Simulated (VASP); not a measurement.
Ir, 1 atom in the cell. Symmetry: Fm-3m, No. 225, cubic system. The conventional cell has a = 3.831 Å, b = 3.831 Å, c = 3.831 Å, α = 90.00°, β = 90.00°, γ = 90.00°. Within 3.6 Å of Ir (site symmetry m-3m) lie 12 Ir at 2.71 Å. 

```yaml
Program: VASP 6.6.1
Task: single point
Functional: PBEsol
Potentials_or_basis: VASP PAW PBE potentials, release 64 (Ir)
Cutoff: 520 eV
k_mesh: 9 × 9 × 9
Occupations: fermi-dirac, width 0.05 eV
Spin: no spin polarisation
Dipole_correction: no
Further_INCAR_settings: ALGO = Normal; EDIFF = 1e-06; NBANDS = 10
```

Potentials or basis: VASP PAW PBE potentials, release 64 (Ir).

The run is started by

```console
$ cat potpaw_PBE.64/Ir/POTCAR > POTCAR
$ mpirun -np 1 vasp_std > vasp.out
```

Hardware: 1 thread of Intel(R) Xeon(R) 6975P-C (Granite Rapids) (shared host).

Q: Estimate the wall time of this run.

A: It took 2.9 s on 1 thread of Intel(R) Xeon(R) 6975P-C (Granite Rapids) (shared host), peak memory 0.12 GiB. Counts: scf iterations 12, k points 35.
